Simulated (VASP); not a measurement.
# Nd2BeCl: relaxation of cell and atoms with PBE

Nd2BeCl:

```
Nd Be Cl
1.0
     4.26001    0.00000    0.00000
     0.00000    4.26001    0.00000
     0.00000    0.00000    5.64612
Nd Be Cl
2 1 1
Cartesian
  0.0000 0.0000 1.2327
  0.0000 0.0000 4.4134
  2.1300 2.1300 0.0000
  2.1300 2.1300 2.8231
```

The cell was generated, and may not be a known phase.

```yaml
Program: VASP 6.6.1
Task: relaxation of cell and atoms
Functional: PBE
Potentials_or_basis: VASP PAW PBE potentials, release 64 (Nd_3, Be, Cl), 4f in core
Cutoff: 600 eV
k_mesh: 5 × 5 × 4
Occupations: gaussian, width 0.2 eV
Spin: no spin polarisation
Dipole_correction: no
Further_INCAR_settings: ALGO = Normal; EDIFF = 1e-07; IBRION = 2; EDIFFG = -0.08; NSW = 36; ISIF = 3
```

The relaxed volume is 23.42 Å³/atom and the relaxed cell is a = 3.435 Å, b = 3.435 Å, c = 7.939 Å, α = 90.00°, β = 90.00°, γ = 90.00°. The space group after relaxing (to 0.1 Å) is P4/mmm (No. 123). The energy gained by relaxing is 766.2 meV/atom and the ionic steps are 15. The pressure after relaxing is 0.1 GPa, the largest force after relaxing is 0.011 eV/Å and the band gap on the k mesh is zero (an odd number of electrons rules out a gap without spin polarisation).

Forces in eV/Å, atoms in the order of the input:
```
Nd   0.000  0.000 -0.011
Nd   0.000  0.000  0.011
Be   0.000  0.000  0.000
Cl   0.000  0.000  0.000
```

Stress tensor (GPa, compression positive):
```
0.02 0.00 0.00
0.00 0.02 0.00
0.00 0.00 0.27
```

Step by step:
```
step  energy change (eV)  largest force (eV/Å)  pressure (GPa)  volume (Å³)
   1              0.0000                4.6966            1.82       102.46
   2             -1.5405                2.1219           -3.90       105.11
   3             -1.5327                1.7807           -3.34       104.87
   4             -1.5403                2.0337           -3.76       105.05
   5             -2.3588                1.1654           -1.79        96.35
   6             -2.8079                0.6406            3.36        86.78
   7             -2.7820                0.3904            7.27        82.40
   8             -2.8218                0.5095            5.22        84.50
   9             -3.0181                0.3815            0.56        91.74
  10             -3.0182                0.3852            0.71        91.45
  11             -3.0473                0.3075           -0.05        93.03
  12             -3.0534                0.2281           -0.54        94.18
  13             -3.0613                0.0524            0.19        93.28
  14             -3.0613                0.0305            0.28        93.17
  15             -3.0650                0.0112            0.10        93.69
```

Final structure:
```
Nd Be Cl
1.0
     3.43520    0.00000    0.00000
     0.00000    3.43520    0.00000
     0.00000    0.00000    7.93902
Nd Be Cl
2 1 1
Direct
  0.00000 0.00000 0.22182
  0.00000 0.00000 0.77818
  0.50000 0.50000 0.00000
  0.50000 0.50000 0.50000
```

Levels at points of the mesh, in eV from the Fermi level:
```
           k point  band 14  band 15  band 16  band 17  band 18  band 19
(0.00, 0.00, 0.00)    -1.43    -1.02    -0.98    -0.45     2.10     2.10
(0.00, 0.00, 0.50)    -2.47    -0.82    -0.65    -0.20     1.20     1.89
```

Run time: 13 min on 1 thread of AMD EPYC 7R43 64-Core Processor (Zen 3), with other jobs on the host, peak memory 0.23 GiB.

Caveat: a cell axis changed by over 15 % at a fixed basis, so the end point is rough; spin-orbit coupling is left out, which moves the levels of the heavy elements; the 4f electrons are frozen in the core, so they carry no moment and show no levels; the run has no spin polarisation. Spin polarisation is off, so any magnetic state and its effect on volume and gap are missing.
